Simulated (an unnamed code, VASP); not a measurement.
# Two plane-wave programs on NbSnSb3

File INCAR:

```
PREC     = Accurate       # precision mode
ENCUT    = 520            # plane-wave cutoff, eV
EDIFF    = 1E-6           # SCF threshold, eV
ISMEAR   = 0              # smearing method
SIGMA    = 0.1            # smearing width, eV
LREAL    = False          # projectors in reciprocal space
LASPH    = True           # aspherical terms in the spheres
NELM     = 100            # most SCF steps
ALGO     = Normal         # electronic algorithm
ISIF     = 2              # what is computed and relaxed
LWAVE    = False          # write WAVECAR
LCHARG   = False          # write CHGCAR
GGA      = PE             # functional
NBANDS   = 53             # bands
```

File KPOINTS:

```
regular mesh
0
Gamma
  3 3 3
```

The input POSCAR:

```
NbSnSb3
1.0
    3.6785643100      2.1238200900      6.0787303100
   -3.6785643100      2.1238200900      6.0787303100
    0.0000000000     -4.2476401900      6.0787303100
Nb Sn Sb
2 2 6
Direct
    0.0000000000      0.0000000000      0.0000000000
    0.5000000000      0.5000000000      0.5000000000
    0.7273391400      0.7273391400      0.7273391400
    0.2726608600      0.2726608600      0.2726608600
    0.5000000000      0.0000000000      0.0000000000
    0.0000000000      0.5000000000      0.5000000000
    0.5000000000      0.5000000000      0.0000000000
    0.0000000000      0.0000000000      0.5000000000
    0.5000000000      0.0000000000      0.5000000000
    0.0000000000      0.5000000000      0.0000000000
```

Input for the unnamed code:

```yaml
crystal:
  lattice:
    - [3.67856431, 2.12382009, 6.07873031]
    - [-3.67856431, 2.12382009, 6.07873031]
    - [0.0, -4.24764019, 6.07873031]
  atoms:
    - { symbol: Nb, position: [0.0, 0.0, 0.0] }
    - { symbol: Nb, position: [0.5, 0.5, 0.5] }
    - { symbol: Sn, position: [0.72733914, 0.72733914, 0.72733914] }
    - { symbol: Sn, position: [0.27266086, 0.27266086, 0.27266086] }
    - { symbol: Sb, position: [0.5, 0.0, 0.0] }
    - { symbol: Sb, position: [0.0, 0.5, 0.5] }
    - { symbol: Sb, position: [0.5, 0.5, 0.0] }
    - { symbol: Sb, position: [0.0, 0.0, 0.5] }
    - { symbol: Sb, position: [0.5, 0.0, 0.5] }
    - { symbol: Sb, position: [0.0, 0.5, 0.0] }
basis:
  ecutwfc: 420
kpoints:
  mp_grid: { grid: [3, 3, 3] }
hamiltonian:
  xc: pbe
scf:
  occupations: { method: gaussian, width: 0.1 }
  lower_state_search: "off"
output:
  forces: true
  stress: true
  eigenvalues: true
```

Alike in both runs: task single point; functional PBE; k mesh 3 × 3 × 3; occupations gaussian, width 0.1 eV; no spin polarisation.

|  | VASP | unnamed code |
| --- | --- | --- |
| version | VASP 6.6.1 | unnamed code |
| potentials or method | VASP PAW PBE potentials, release 64 (Nb_sv, Sn_d, Sb) | scalar-relativistic, plane waves, PAW |
| plane-wave cutoff (eV) | 520 | 420 |
| valence electrons in the cell | 84 | 144 |

|  | VASP | unnamed code | unnamed code less VASP |
| --- | --- | --- | --- |
| gap on the k mesh at the Fermi level (eV) | none | none | - |
| pressure (GPa) | 12.0 | 12.1 | +0.09 |
| traceless stress, the component that is largest in VASP (GPa) | -5.06 | -5.08 | -0.016 |
| rms of the force components (eV/Å) | 1.675 | 1.681 | +0.0063 |

Atom by atom the forces differ by 0.006 eV/Å (rms over components). A gap of «none» marks a metal or a gap that the smearing closes. VASP's potentials hold 84 valence electrons a cell and the unnamed code's 144, so a difference there can come from the potentials and not from the codes.

Neither program's run includes spin-orbit coupling.

Cost of the runs:

|  | unnamed code | VASP |
| --- | --- | --- |
| wall time | 11 s | not given |
| run on | 1 thread | 1 core |
| processor | Intel Xeon Platinum 8259CL (Skylake/Cascade Lake) | Intel Xeon 6975P-C (Granite Rapids) |
| launch command | `dft run input.yaml --threads 1 --pin off --max-ram 2560MiB --backend cpu --events-out ev --progress --plain --runs-dir out` | `mpirun -np 1 vasp_std > vasp.out` |

Each time is that of a single run on a host shared with other jobs, which can slow it. A run may also have computed things that aren't shown. The unnamed code was a development build. These times show the scale of the cost.
